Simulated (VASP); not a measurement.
# CoPdO2 (R-3m) in VASP: further runs

Runs on CoPdO2. Level: PBE+U. Tasks: single point.

Everything below comes from runs of VASP 6.6.1. Logs are shortened: lines on timing, memory, paths and dates and some standing lists are left out, and cuts for length are marked.

## Step 1: The cell of the first run

Symmetry: R-3m, No. 166, trigonal system. Conventional cell: a = 2.923 Å, b = 2.923 Å, c = 17.684 Å, α = 90.00°, β = 90.00°, γ = 120.00°. Co (site symmetry -3m) has 6 O at 1.94 Å within 2.6 Å. Within 2.7 Å of Pd (site symmetry -3m) lie 2 O at 2.00 Å. O (site symmetry 3m) has 3 Co at 1.94 Å and 1 Pd at 2.00 Å and 3 O at 2.54 Å within 2.6 Å.

## Step 2: Single point, PBE+U (biaxial strain in the a-b plane: +2.0 %, then relaxed in part)

File INCAR:

```
  PREC = Accurate
  ENCUT = 520
  EDIFF = 1E-6
  ISMEAR = 0
  SIGMA = 0.1
  LREAL = False
  LASPH = True
  NELM = 150
  ALGO = Normal
  ISIF = 2
  LWAVE = False
  LCHARG = True
  LMAXMIX = 4
  LDAU = True
  LDAUTYPE = 2
  LDAUL = 2 -1 -1
  LDAUU = 3.32 0 0
  LDAUJ = 0 0 0
  LDAUPRINT = 1
  GGA = PE
  LELF = True
  LVHAR = True
  NBANDS = 58
```

File KPOINTS:

```
regular mesh
0
Gamma
  12 12 2
```

File POSCAR:

```
CoPdO2
1.0
    2.9234939785      0.0000000000      0.0000000000
   -1.4617469892      2.5318200532      0.0000000000
    0.0000000000      0.0000000000     17.6837492976
Co Pd O
3 3 6
Direct
    0.6666666667      0.3333333333      0.8333333333
    0.3333333333      0.6666666667      0.1666666667
    0.0000000000      0.0000000000      0.5000000000
    0.0000000000      0.0000000000      0.0000000000
    0.6666666667      0.3333333333      0.3333333333
    0.3333333333      0.6666666667      0.6666666667
    0.3333333333      0.6666666667      0.7797982191
    0.0000000000      0.0000000000      0.8868684475
    0.0000000000      0.0000000000      0.1131315525
    0.6666666667      0.3333333333      0.2202017809
    0.6666666667      0.3333333333      0.4464648858
    0.3333333333      0.6666666667      0.5535351142
```

Potentials or basis: VASP PAW PBE potentials, release 64 (Co, Pd, O).

On the command line:

```bash
$ cat potpaw_PBE.64/Co/POTCAR potpaw_PBE.64/Pd/POTCAR potpaw_PBE.64/O/POTCAR > POTCAR
$ mpirun -np 1 vasp_std > vasp.out
```

OUTCAR:

```text
PREC = Accurate
   ENCUT = 520
   EDIFF = 1E-6
   ISMEAR = 0
   LREAL = False
   LASPH = True
   NELM = 150
   ISIF = 2
   GGA = PE

 ion  position               nearest neighbor table
   1  0.667  0.333  0.833-   8 1.94   7 1.94   7 1.94   8 1.94   8 1.94   7 1.94
   2  0.333  0.667  0.167-   9 1.94  10 1.94  10 1.94   9 1.94   9 1.94  10 1.94
   3  0.000  0.000  0.500-  11 1.94  12 1.94  12 1.94  11 1.94  11 1.94  12 1.94
   4  0.000  0.000  0.000-   8 2.00   9 2.00
   5  0.667  0.333  0.333-  10 2.00  11 2.00
   6  0.333  0.667  0.667-   7 2.00  12 2.00
   7  0.333  0.667  0.780-   1 1.94   1 1.94   1 1.94   6 2.00
   8  0.000  0.000  0.887-   1 1.94   1 1.94   1 1.94   4 2.00
   9  0.000  0.000  0.113-   2 1.94   2 1.94   2 1.94   4 2.00
  10  0.667  0.333  0.220-   2 1.94   2 1.94   2 1.94   5 2.00
  11  0.667  0.333  0.446-   3 1.94   3 1.94   3 1.94   5 2.00
  12  0.333  0.667  0.554-   3 1.94   3 1.94   3 1.94   6 2.00

  LATTYP: Found a hexagonal cell.
 ALAT       =     2.9234939785
 C/A-ratio  =     6.0488406775

  Lattice vectors:

 A1 = (   2.9234939785,   0.0000000000,   0.0000000000)
 A2 = (  -1.4617469892,   2.5318200532,   0.0000000000)
 A3 = (   0.0000000000,   0.0000000000,  17.6837492976)

Analysis of symmetry for initial positions (statically):
=====================================================================
 Subroutine PRICEL returns following result:

  LATTYP: Found a trigonal (rhomboedric) cell.
 ALAT       =     6.1314801592
 COS(alpha) =     0.8863305503

  Lattice vectors:

 A1 = (   1.4617469895,  -0.8439400179,  -5.8945831004)
 A2 = (  -1.4617469899,  -0.8439400174,  -5.8945830968)
 A3 = (   0.0000000003,   1.6878800353,  -5.8945831004)

   3 primitive cells build up your supercell.

 Routine SETGRP: Setting up the symmetry group for a
 hexagonal supercell.

 Subroutine GETGRP returns: Found 12 space group operations
 (whereof 12 operations were pure point group operations)
 out of a pool of 24 trial point group operations.

The static configuration has the point symmetry D_3d.

Analysis of symmetry for dynamics (positions and initial velocities):
=====================================================================
 Subroutine PRICEL returns following result:

  LATTYP: Found a trigonal (rhomboedric) cell.
 ALAT       =     6.1314801592
 COS(alpha) =     0.8863305503

  Lattice vectors:

 A1 = (   1.4617469895,  -0.8439400179,  -5.8945831004)
 A2 = (  -1.4617469899,  -0.8439400174,  -5.8945830968)
 A3 = (   0.0000000003,   1.6878800353,  -5.8945831004)

   3 primitive cells build up your supercell.

 Routine SETGRP: Setting up the symmetry group for a
 hexagonal supercell.

 Subroutine GETGRP returns: Found 12 space group operations
 (whereof 12 operations were pure point group operations)
 out of a pool of 24 trial point group operations.

The dynamic configuration has the point symmetry D_3d.

 Subroutine INISYM returns: Found 12 space group operations
 (whereof 12 operations are pure point group operations),
 and found     3 'primitive' translations

----------------------------------------------------------------------------------------

                                     Primitive cell

  volume of cell :      43.6303

[... 76 lines left out ...]
   total plane-waves  NPLWV =  80640
   dimension x,y,z NGX =    24 NGY =   24 NGZ =  140
   dimension x,y,z NGXF=    48 NGYF=   48 NGZF=  280
   ions per type =               3   3   6
   NGX,Y,Z   is equivalent  to a cutoff of  13.65, 13.65, 13.16 a.u.
   NGXF,Y,Z  is equivalent  to a cutoff of  27.30, 27.30, 26.32 a.u.
 SYSTEM =  unknown system
   PREC   = accura    normal or accurate (medium, high low for compatibility)
   ISTART =      0    job   : 0-new  1-cont  2-samecut
   ICHARG =      2    charge: 1-file 2-atom 10-const
   ISPIN  =      1    spin polarized calculation?
   LNONCOLLINEAR =      F non collinear calculations
   LSORBIT =      F    spin-orbit coupling
   LASPH  =      T    aspherical Exc in radial PAW
   ENCUT  =  520.0 eV  38.22 Ry    6.18 a.u.   5.44  5.44 32.88*2*pi/ulx,y,z
   NELM   =    150;   NELMIN=  2; NELMDL= -5     # of ELM steps
   EDIFF  = 0.1E-05   stopping-criterion for ELM
   LREAL  =      F    real-space projection
   EDIFFG = 0.1E-04   stopping-criterion for IOM
   NSW    =      0    number of steps for IOM
   IBRION =     -1    ionic relax: 0-MD 1-quasi-New 2-CG
   NFREE  =      0    steps in history (QN), initial steepest desc. (CG)
   ISIF   =      2    stress and relaxation
   ISYM   =      2    0-nonsym 1-usesym 2-fastsym
   POTIM  = 0.5000    time-step for ionic-motion
   TEBEG  =    0.0;   TEEND  =   0.0 temperature during run
   PSTRESS=    0.0 pullay stress
   NELECT =      93.0000    total number of electrons
   NUPDOWN=      -1.0000    fix difference up-down
   EMIN   =  10.00;   EMAX   =-10.00  energy-range for DOS
   EFERMI =   0.00;   METHOD = LEGACY
   ISMEAR =     0;   SIGMA  =   0.10  broadening in eV -4-tet -1-fermi 0-gaus
   EFERMI_NEDOS =   21; number of points for ismear=-14 and -15
   IALGO  =     38    algorithm
   IMIX   =      4    mixing-type and parameters
     AMIX     =   0.40;   BMIX     =  1.00
     AMIX_MAG =   1.60;   BMIX_MAG =  1.00
  volume/ion in A,a.u.               =      10.91        73.61
  Fermi-wavevector in a.u.,A,eV,Ry     =   1.460829  2.760566 29.035119  2.134021
  Thomas-Fermi vector in A             =   2.577232
   LORBIT       =      0    0 simple, 1 ext, 2 COOP (PROOUT), +10 PAW based schemes
 LDA+U is selected, type is set to LDAUTYPE =  2
   angular momentum for each species LDAUL =     2   -1   -1
   U (eV)           for each species LDAUU =   3.3  0.0  0.0
   J (eV)           for each species LDAUJ =   0.0  0.0  0.0
   GGA     = PE    functional components
   LHFCALC =     F    Hartree Fock is set to
   AEXX    =    0.0000 exact exchange contribution
   IVDW    =     0    specifies the selected vdW correction
   LEPSILON=     F    determine dielectric tensor
   LRPA    =     F    only Hartree local field effects (RPA)
 non-spin polarized calculation
 Gauss-broadening in eV      SIGMA  =   0.10
  energy-cutoff  :      520.00
  volume of cell :      130.89
 maximum number of plane-waves:      3617
 NGX is ok and might be reduce to    24
   NGX = 11   NGY = 11   NGZ = 65

atom =   1  type =  1  l = 2

 onsite density matrix

spin component  1
[... 83 lines left out ...]
  o =  0.3861  v = -0.4517 -0.5216 -0.0000  0.6137  0.3839  0.0000  0.0000  0.0000  0.0000  0.0000      0.0000  0.0000  0.0000  0.0000  0.0000  0.0000  0.0000  0.0000  0.0000  0.0000
  o =  0.3861  v =  0.0000  0.0000  0.0000  0.0000  0.0000 -0.4517 -0.5216 -0.0000  0.6137  0.3839      0.0000  0.0000  0.0000  0.0000  0.0000  0.0000  0.0000  0.0000  0.0000  0.0000
  o =  0.3861  v =  0.3839 -0.6137  0.0000 -0.5216  0.4517  0.0000  0.0000  0.0000  0.0000  0.0000      0.0000  0.0000  0.0000  0.0000  0.0000  0.0000  0.0000  0.0000  0.0000  0.0000
  o =  0.3861  v =  0.0000  0.0000  0.0000  0.0000  0.0000  0.3839 -0.6137  0.0000 -0.5216  0.4517      0.0000  0.0000  0.0000  0.0000  0.0000  0.0000  0.0000  0.0000  0.0000  0.0000
  o =  0.9626  v =  0.0000  0.0000  0.0000  0.0000  0.0000 -0.6137  0.3839 -0.0000 -0.4517  0.5216      0.0000  0.0000  0.0000  0.0000  0.0000  0.0000  0.0000  0.0000  0.0000  0.0000
  o =  0.9626  v = -0.6137  0.3839 -0.0000 -0.4517  0.5216  0.0000  0.0000  0.0000  0.0000  0.0000      0.0000  0.0000  0.0000  0.0000  0.0000  0.0000  0.0000  0.0000  0.0000  0.0000
  o =  0.9626  v =  0.0000  0.0000  0.0000  0.0000  0.0000 -0.5216 -0.4517 -0.0000 -0.3839 -0.6137      0.0000  0.0000  0.0000  0.0000  0.0000  0.0000  0.0000  0.0000  0.0000  0.0000
  o =  0.9626  v = -0.5216 -0.4517 -0.0000 -0.3839 -0.6137  0.0000  0.0000  0.0000  0.0000  0.0000      0.0000  0.0000  0.0000  0.0000  0.0000  0.0000  0.0000  0.0000  0.0000  0.0000
  o =  0.9646  v = -0.0000  0.0000  1.0000 -0.0000  0.0000  0.0000  0.0000  0.0000  0.0000  0.0000      0.0000  0.0000  0.0000  0.0000  0.0000  0.0000  0.0000  0.0000  0.0000  0.0000
  o =  0.9646  v =  0.0000  0.0000  0.0000  0.0000  0.0000 -0.0000  0.0000  1.0000 -0.0000  0.0000      0.0000  0.0000  0.0000  0.0000  0.0000  0.0000  0.0000  0.0000  0.0000  0.0000

 number of electron      92.9999977 magnetization

 Free energy of the ion-electron system (eV)
  ---------------------------------------------------
  ext. energy  EPLUGINS =         0.00000000
  ---------------------------------------------------
  free energy    TOTEN  =       -70.40811272 eV

  energy without entropy =      -70.38515028  energy(sigma->0) =      -70.39663150

 E-fermi :   7.0141     XC(G=0): -12.1097

 val. band max:        7.0057623307   @ k =   0.2500   0.1667   0.5000
 cond. band min:       7.0287800751   @ k =   0.3333   0.0833   0.0000
 fundamental gap:      0.0230177444
 Fermi energy:         7.0140710824

 k-point     1 :       0.0000    0.0000    0.0000
  band No.  band energies     occupation
      1     -13.4217      2.00000
      2     -13.3054      2.00000
      3     -13.3054      2.00000
      4     -11.7771      2.00000
      5     -11.7770      2.00000
      6     -11.5871      2.00000
[... 1453 lines left out ...]
     57      11.1221      0.00000
     58      15.9019      0.00000

 [... further k-points ...]

------------------------ aborting loop because EDIFF is reached ----------------------------------------

  FORCE on cell =-STRESS in cart. coord.  units (eV):
  Direction    XX          YY          ZZ          XY          YZ          ZX
  --------------------------------------------------------------------------------------
  -------------------------------------------------------------------------------------
  Total       -6.2776802     -6.2776802     -0.3845859     -0.0000000      0.0000000      0.0000000
  in kB      -76.8423050    -76.8423050     -4.7075463     -0.0000000      0.0000000      0.0000000
  external PRESSURE =     -52.7973854 kB  Pullay stress =       0.0000000 kB

 VOLUME and BASIS-vectors are now :
 -----------------------------------------------------------------------------
  energy-cutoff  :      520.00
  volume of cell :      130.89
      direct lattice vectors                 reciprocal lattice vectors
     2.923493978  0.000000000  0.000000000     0.342056460  0.197486389  0.000000000
    -1.461746989  2.531820053  0.000000000     0.000000000  0.394972778  0.000000000
     0.000000000  0.000000000 17.683749298     0.000000000  0.000000000  0.056549094

 POSITION                                       TOTAL-FORCE (eV/Angst)
 -----------------------------------------------------------------------------------
      1.46175      0.84394     14.73646         0.000000     -0.000000      0.000000
     -0.00000      1.68788      2.94729        -0.000000     -0.000000      0.000000
      0.00000      0.00000      8.84187         0.000000     -0.000000      0.000000
      0.00000      0.00000      0.00000        -0.000000     -0.000000      0.000000
      1.46175      0.84394      5.89458        -0.000000     -0.000000      0.000000
     -0.00000      1.68788     11.78917         0.000000     -0.000000      0.000000
     -0.00000      1.68788     13.78976         0.000000     -0.000000      0.055435
      0.00000      0.00000     15.68316        -0.000000      0.000000     -0.055435
      0.00000      0.00000      2.00059        -0.000000     -0.000000      0.055435
      1.46175      0.84394      3.89399        -0.000000      0.000000     -0.055435
      1.46175      0.84394      7.89517         0.000000     -0.000000      0.055435
     -0.00000      1.68788      9.78858        -0.000000      0.000000     -0.055435
 -----------------------------------------------------------------------------------
    total drift:                                0.000000      0.000000      0.000000

  FREE ENERGIE OF THE ION-ELECTRON SYSTEM (eV)
  ---------------------------------------------------
  free  energy   TOTEN  =       -70.4081127210 eV

  energy  without entropy=      -70.3851502777  energy(sigma->0) =      -70.39663150
```

It took 8.2 min on 1 thread of Intel Xeon Platinum 8259CL at 2.50GHz (Skylake/Cascade Lake), shared host; peak memory 0.42 GiB.

What came out:

```yaml
Free_energy: -70.4081 eV
Pressure: -5.3 GPa
Largest_force: 0.055 eV/Å
Band_gap_on_the_k_mesh: zero (an odd number of electrons rules out a gap without spin polarisation)
```

Forces in eV/Å, atoms in the order of the input:
```
Co   0.000  0.000  0.000
Co   0.000  0.000  0.000
Co   0.000  0.000  0.000
Pd   0.000  0.000  0.000
Pd   0.000  0.000  0.000
Pd   0.000  0.000  0.000
O    0.000  0.000  0.055
O    0.000  0.000 -0.055
O    0.000  0.000  0.055
O    0.000  0.000 -0.055
O    0.000  0.000  0.055
O    0.000  0.000 -0.055
```

Eigenvalues of the final occupation matrices:
```
    site  spin  trace               eigenvalues
site 1 d     1   3.66  0.39 0.39 0.96 0.96 0.96
site 1 d     2   3.66  0.39 0.39 0.96 0.96 0.96
site 2 d     1   3.66  0.39 0.39 0.96 0.96 0.96
site 2 d     2   3.66  0.39 0.39 0.96 0.96 0.96
site 3 d     1   3.66  0.39 0.39 0.96 0.96 0.96
site 3 d     2   3.66  0.39 0.39 0.96 0.96 0.96
```

Caveat: the cell differs from its parent crystal (biaxial strain in the a-b plane: +2.0 %, then relaxed in part); the stress differs along the axes, from -8 to -0 GPa; an odd number of electrons without spin polarisation forces a metal; a magnetic or distorted state may lie lower; the run has no spin polarisation; U without spin polarisation on a metal has little footing.

[end of part 1 of 2]

The gap in the log of VASP goes by the Fermi energy; the results here count the filled bands.